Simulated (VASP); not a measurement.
# SrCl2 (Fm-3m) in VASP: further runs

The runs below take SrCl2 through single point, with PBE.

All numbers are computed with VASP 6.6.1; they aren't measurements. Logs are shortened: lines on timing, memory, paths and dates and some standing lists are left out, and cuts for length are marked.

**1. The cell of the first run**

It takes space group Fm-3m (No. 225, cubic). The conventional cell has a = 6.775 Å, b = 6.775 Å, c = 6.775 Å, α = 90.00°, β = 90.00°, γ = 90.00°. Sr (site symmetry m-3m) has 8 Cl at 2.93 Å within 3.9 Å. Within 3.9 Å of Cl (site symmetry -43m) lie 4 Sr at 2.93 Å and 6 Cl at 3.39 Å.

**2. Single point, PBE (Ca replaced by Sr, lengths x 1.030, strained)**

Input file INCAR:

```
SYSTEM = SrCl2
  ALGO = Normal
  EDIFF = 1E-6
  ENCUT = 500
  GGA = PE
  GGA_COMPAT = .FALSE.
  ISIF = 2
  ISMEAR = 0
  LASPH = .TRUE.
  LCHARG = .FALSE.
  LREAL = .FALSE.
  LWAVE = .FALSE.
  NBANDS = 19
  NELM = 120
  PREC = Accurate
  SIGMA = 0.1
```

Input file KPOINTS:

```
k-points
0
G
  6 6 6
  0 0 0
```

Input file POSCAR:

```
SrCl2
1.0
    0.0000000000      3.3873373387      3.3873373387
    3.3873373387      0.0000000000      3.3873373387
    3.3873373387      3.3873373387      0.0000000000
Sr Cl
1 2
Direct
    0.0000000000      0.0000000000      0.0000000000
    0.2500000000      0.2500000000      0.2500000000
    0.7500000000      0.7500000000      0.7500000000
```

Potentials or basis: VASP PAW PBE potentials, release 64 (Sr_sv, Cl).

The run is started by

```console
> cat potpaw_PBE.64/Sr_sv/POTCAR potpaw_PBE.64/Cl/POTCAR > POTCAR
> mpirun -np 1 vasp_std > vasp.out
```

OUTCAR:

```text
SYSTEM = SrCl2
   EDIFF = 1E-6
   ENCUT = 500
   GGA = PE
   ISIF = 2
   ISMEAR = 0
   LASPH = .TRUE.
   LREAL = .FALSE.
   NELM = 120
   PREC = Accurate

 ion  position               nearest neighbor table
   1  0.000  0.000  0.000-   3 2.93   3 2.93   3 2.93   2 2.93   3 2.93   2 2.93   2 2.93   2 2.93

   2  0.250  0.250  0.250-   1 2.93   1 2.93   1 2.93   1 2.93
   3  0.750  0.750  0.750-   1 2.93   1 2.93   1 2.93   1 2.93

  LATTYP: Found a face centered cubic cell.
 ALAT       =     6.7746746774

  Lattice vectors:

 A1 = (   0.0000000000,   3.3873373387,   3.3873373387)
 A2 = (   3.3873373387,   0.0000000000,   3.3873373387)
 A3 = (   3.3873373387,   3.3873373387,   0.0000000000)

Analysis of symmetry for initial positions (statically):
=====================================================================
 Subroutine PRICEL returns:
 Original cell was already a primitive cell.

 Routine SETGRP: Setting up the symmetry group for a
 face centered cubic supercell.

 Subroutine GETGRP returns: Found 48 space group operations
 (whereof 48 operations were pure point group operations)
 out of a pool of 48 trial point group operations.

The static configuration has the point symmetry O_h .

Analysis of symmetry for dynamics (positions and initial velocities):
=====================================================================
 Subroutine PRICEL returns:
 Original cell was already a primitive cell.

 Routine SETGRP: Setting up the symmetry group for a
 face centered cubic supercell.

 Subroutine GETGRP returns: Found 48 space group operations
 (whereof 48 operations were pure point group operations)
 out of a pool of 48 trial point group operations.

The dynamic configuration has the point symmetry O_h .

 Subroutine INISYM returns: Found 48 space group operations
 (whereof 48 operations are pure point group operations),
 and found     1 'primitive' translations

----------------------------------------------------------------------------------------

                                     Primitive cell

  volume of cell :      77.7330

  direct lattice vectors                    reciprocal lattice vectors
     0.000000000  3.387337339  3.387337339    -0.147608564  0.147608564  0.147608564
     3.387337339  0.000000000  3.387337339     0.147608564 -0.147608564  0.147608564
     3.387337339  3.387337339  0.000000000     0.147608564  0.147608564 -0.147608564

  length of vectors
     4.790418405  4.790418405  4.790418405     0.255665532  0.255665532  0.255665532

  position of ions in fractional coordinates (direct lattice)
     0.000000000  0.000000000  0.000000000
     0.250000000  0.250000000  0.250000000
     0.750000000  0.750000000  0.750000000

  ion indices of the primitive-cell ions
   primitive index   ion index
                 1           1
                 2           2
                 3           3

----------------------------------------------------------------------------------------

 KPOINTS: k-points

Automatic generation of k-mesh.
 Grid dimensions read from file:
 generate k-points for:    6    6    6

 Generating k-lattice:

  Cartesian coordinates                     Fractional coordinates (reciprocal lattice)
    -0.024601427  0.024601427  0.024601427     0.166666667  0.000000000  0.000000000
     0.024601427 -0.024601427  0.024601427     0.000000000  0.166666667  0.000000000
     0.024601427  0.024601427 -0.024601427     0.000000000  0.000000000  0.166666667

  Length of vectors
     0.042610922  0.042610922  0.042610922

  Shift w.r.t. Gamma in fractional coordinates (k-lattice)
     0.000000000  0.000000000  0.000000000

 Subroutine IBZKPT returns following result:
 ===========================================

 Found     16 irreducible k-points:

 Following reciprocal coordinates:
            Coordinates               Weight
  0.000000  0.000000  0.000000      1.000000
  0.166667  0.000000  0.000000      8.000000
  0.333333  0.000000  0.000000      8.000000
  0.500000  0.000000  0.000000      4.000000
  0.166667  0.166667  0.000000      6.000000
  0.333333  0.166667  0.000000     24.000000
[... 8 lines left out ...]
 -0.333333  0.333333  0.166667     24.000000
 -0.333333  0.500000  0.166667     12.000000
   k-points           NKPTS =     16   k-points in BZ     NKDIM =     16   number of bands    NBANDS=     19
   number of dos      NEDOS =    301   number of ions     NIONS =      3
   total plane-waves  NPLWV =  46656
   dimension x,y,z NGX =    36 NGY =   36 NGZ =   36
   dimension x,y,z NGXF=    72 NGYF=   72 NGZF=   72
   ions per type =               1   2
   NGX,Y,Z   is equivalent  to a cutoff of  12.49, 12.49, 12.49 a.u.
   NGXF,Y,Z  is equivalent  to a cutoff of  24.99, 24.99, 24.99 a.u.
 SYSTEM =  SrCl2
   PREC   = accura    normal or accurate (medium, high low for compatibility)
   ISTART =      0    job   : 0-new  1-cont  2-samecut
   ICHARG =      2    charge: 1-file 2-atom 10-const
   ISPIN  =      1    spin polarized calculation?
   LNONCOLLINEAR =      F non collinear calculations
   LSORBIT =      F    spin-orbit coupling
   LASPH  =      T    aspherical Exc in radial PAW
   ENCUT  =  500.0 eV  36.75 Ry    6.06 a.u.   8.73  8.73  8.73*2*pi/ulx,y,z
   NELM   =    120;   NELMIN=  2; NELMDL= -5     # of ELM steps
   EDIFF  = 0.1E-05   stopping-criterion for ELM
   LREAL  =      F    real-space projection
   EDIFFG = 0.1E-04   stopping-criterion for IOM
   NSW    =      0    number of steps for IOM
   IBRION =     -1    ionic relax: 0-MD 1-quasi-New 2-CG
   NFREE  =      0    steps in history (QN), initial steepest desc. (CG)
   ISIF   =      2    stress and relaxation
   ISYM   =      2    0-nonsym 1-usesym 2-fastsym
   POTIM  = 0.5000    time-step for ionic-motion
   TEBEG  =    0.0;   TEEND  =   0.0 temperature during run
   PSTRESS=    0.0 pullay stress
   NELECT =      24.0000    total number of electrons
   NUPDOWN=      -1.0000    fix difference up-down
   EMIN   =  10.00;   EMAX   =-10.00  energy-range for DOS
   EFERMI =   0.00;   METHOD = LEGACY
   ISMEAR =     0;   SIGMA  =   0.10  broadening in eV -4-tet -1-fermi 0-gaus
   EFERMI_NEDOS =   21; number of points for ismear=-14 and -15
   IALGO  =     38    algorithm
   IMIX   =      4    mixing-type and parameters
     AMIX     =   0.40;   BMIX     =  1.00
     AMIX_MAG =   1.60;   BMIX_MAG =  1.00
  volume/ion in A,a.u.               =      25.91       174.86
  Fermi-wavevector in a.u.,A,eV,Ry     =   1.106480  2.090944 16.657577  1.224297
  Thomas-Fermi vector in A             =   2.242981
   LORBIT       =      0    0 simple, 1 ext, 2 COOP (PROOUT), +10 PAW based schemes
   GGA     = PE    functional components
   LHFCALC =     F    Hartree Fock is set to
   AEXX    =    0.0000 exact exchange contribution
   IVDW    =     0    specifies the selected vdW correction
   LEPSILON=     F    determine dielectric tensor
   LRPA    =     F    only Hartree local field effects (RPA)
 non-spin polarized calculation
 Gauss-broadening in eV      SIGMA  =   0.10
  energy-cutoff  :      500.00
  volume of cell :       77.73
 maximum number of plane-waves:      1994
   NGX = 17   NGY = 17   NGZ = 17

 number of electron      23.9999996 magnetization

 Free energy of the ion-electron system (eV)
  ---------------------------------------------------
  ext. energy  EPLUGINS =         0.00000000
  ---------------------------------------------------
  free energy    TOTEN  =       -12.64634100 eV

  energy without entropy =      -12.64634100  energy(sigma->0) =      -12.64634100

 E-fermi :   1.2781     XC(G=0):  -8.6697

 val. band max:        0.7652787917   @ k =   0.5000   0.5000   0.0000
 cond. band min:       6.2131184281   @ k =   0.5000   0.5000   0.0000
 fundamental gap:      5.4478396364
 Fermi energy:         1.2780873742

 k-point     1 :       0.0000    0.0000    0.0000
  band No.  band energies     occupation
      1     -31.8491      2.00000
      2     -13.8831      2.00000
      3     -13.8831      2.00000
      4     -13.8831      2.00000
      5     -12.8336      2.00000
      6     -11.7886      2.00000
[... 11 lines left out ...]
     18       9.9436      0.00000
     19      10.6119      0.00000

 k-point     2 :       0.1667    0.0000    0.0000
  band No.  band energies     occupation
      1     -31.8477      2.00000
      2     -14.0570      2.00000
      3     -13.8885      2.00000
      4     -13.8885      2.00000
      5     -12.5876      2.00000
      6     -11.8572      2.00000
[... 11 lines left out ...]
     18       9.7738      0.00000
     19      11.0188      0.00000

 k-point     3 :       0.3333    0.0000    0.0000
  band No.  band energies     occupation
      1     -31.8449      2.00000
      2     -14.2813      2.00000
      3     -13.8993      2.00000
      4     -13.8993      2.00000
      5     -12.3450      2.00000
      6     -11.8522      2.00000
[... 11 lines left out ...]
     18       9.6851      0.00000
     19      10.3155      0.00000

 k-point     4 :       0.5000    0.0000    0.0000
  band No.  band energies     occupation
      1     -31.8434      2.00000
      2     -14.3644      2.00000
      3     -13.9046      2.00000
      4     -13.9046      2.00000
      5     -12.3547      2.00000
      6     -11.7394      2.00000
[... 231 lines left out ...]
     18      10.0048      0.00000
     19      10.9994      0.00000

 k-point    15 :      -0.3333    0.3333    0.1667
  band No.  band energies     occupation
      1     -31.8420      2.00000
      2     -14.2676      2.00000
      3     -14.1601      2.00000
      4     -13.9246      2.00000
      5     -12.0166      2.00000
      6     -11.8730      2.00000
[... 11 lines left out ...]
     18      10.4815      0.00000
     19      11.0089      0.00000

 k-point    16 :      -0.3333    0.5000    0.1667
  band No.  band energies     occupation
      1     -31.8416      2.00000
      2     -14.3523      2.00000
      3     -14.0926      2.00000
      4     -13.9354      2.00000
      5     -12.0351      2.00000
      6     -11.8172      2.00000
[... 11 lines left out ...]
     18      10.9378      0.00000
     19      11.2459      0.00000

------------------------ aborting loop because EDIFF is reached ----------------------------------------

  FORCE on cell =-STRESS in cart. coord.  units (eV):
  Direction    XX          YY          ZZ          XY          YZ          ZX
  --------------------------------------------------------------------------------------
  -------------------------------------------------------------------------------------
  Total        2.5092610      2.5092610      2.5092610      0.0000000     -0.0000000      0.0000000
  in kB       51.7191144     51.7191144     51.7191144      0.0000000     -0.0000000      0.0000000
  external PRESSURE =      51.7191144 kB  Pullay stress =       0.0000000 kB

 VOLUME and BASIS-vectors are now :
 -----------------------------------------------------------------------------
  energy-cutoff  :      500.00
  volume of cell :       77.73
      direct lattice vectors                 reciprocal lattice vectors
     0.000000000  3.387337339  3.387337339    -0.147608564  0.147608564  0.147608564
     3.387337339  0.000000000  3.387337339     0.147608564 -0.147608564  0.147608564
     3.387337339  3.387337339  0.000000000     0.147608564  0.147608564 -0.147608564

 POSITION                                       TOTAL-FORCE (eV/Angst)
 -----------------------------------------------------------------------------------
      0.00000      0.00000      0.00000         0.000000     -0.000000     -0.000000
      1.69367      1.69367      1.69367         0.000000      0.000000      0.000000
      5.08101      5.08101      5.08101        -0.000000     -0.000000     -0.000000
 -----------------------------------------------------------------------------------
    total drift:                                0.000000      0.000000      0.000000

  FREE ENERGIE OF THE ION-ELECTRON SYSTEM (eV)
  ---------------------------------------------------
  free  energy   TOTEN  =       -12.6463410002 eV

  energy  without entropy=      -12.6463410002  energy(sigma->0) =      -12.64634100
```

Wall time 11 s (1 thread of Intel Xeon 6975P-C (Granite Rapids), shared host); peak memory 0.2 GiB.

Results:

| Item | Value |
| --- | --- |
| Free energy | -12.6463 eV |
| Pressure | 5.2 GPa |
| Band gap on the k mesh | 5.45 eV, direct |

Levels at points of the mesh, in eV from the valence-band top:
```tsv
k point	band 9	band 10	band 11	band 12	band 13	band 14	band 15	band 16
(0.00, 0.00, 0.00)	-2.45	-0.37	-0.37	-0.37	5.69	6.04	6.04	9.18
(0.50, 0.00, 0.00)	-1.66	-1.48	-1.17	-1.17	6.77	6.77	7.81	7.98
(0.50, 0.50, 0.00)	-2.09	-0.48	-0.48	0.00	5.45	7.27	7.81	8.26
```

Caveat: the cell differs from its parent crystal (Ca replaced by Sr, lengths x 1.030, strained). A k mesh can miss the band edges.

**3. Single point, PBE (Ca replaced by Sr, lengths x 1.030, strained)**

Input file INCAR:

```
ALGO     = Normal         # electronic algorithm
EDIFF    = 1E-6           # SCF threshold, eV
ENCUT    = 500            # plane-wave cutoff, eV
GGA      = PE             # functional
GGA_COMPAT= F            
ISIF     = 2              # what is computed and relaxed
ISMEAR   = 0              # smearing method
LASPH    = T              # aspherical terms in the spheres
LCHARG   = F              # write CHGCAR
LREAL    = F              # projectors in reciprocal space
LWAVE    = F              # write WAVECAR
NBANDS   = 19             # bands
NELM     = 120            # most SCF steps
PREC     = Accurate       # precision mode
SIGMA    = 0.02           # smearing width, eV
```

Input file KPOINTS:

```
k-points
0
Gamma
  6 6 6
```

POSCAR is that of step 2.

Potentials or basis: VASP PAW PBE potentials, release 64 (Sr_sv, Cl).

The run is started by

```console
> cat potpaw_PBE.64/Sr_sv/POTCAR potpaw_PBE.64/Cl/POTCAR > POTCAR
> mpirun -np 1 vasp_std > vasp.out
```

Run time: 10 s. Hardware: 1 thread of Intel Xeon 6975P-C (Granite Rapids), shared host; peak memory 0.2 GiB.

It converged, with:

| Property | Result |
| --- | --- |
| Free energy | -12.6463 eV |
| Pressure | 5.2 GPa |
| Band gap on the k mesh | 5.45 eV, direct |

Levels at points of the mesh, in eV from the valence-band top:
```csv
k point,band 10,band 11,band 12,band 13,band 14,band 15
"(0.00, 0.00, 0.00)",-0.37,-0.37,-0.37,5.69,6.04,6.04
"(0.50, 0.00, 0.00)",-1.48,-1.17,-1.17,6.77,6.77,7.81
"(0.50, 0.50, 0.00)",-0.48,-0.48,0.00,5.45,7.27,7.81
```

Caveat: the cell differs from its parent crystal (Ca replaced by Sr, lengths x 1.030, strained). A k mesh can miss the band edges.
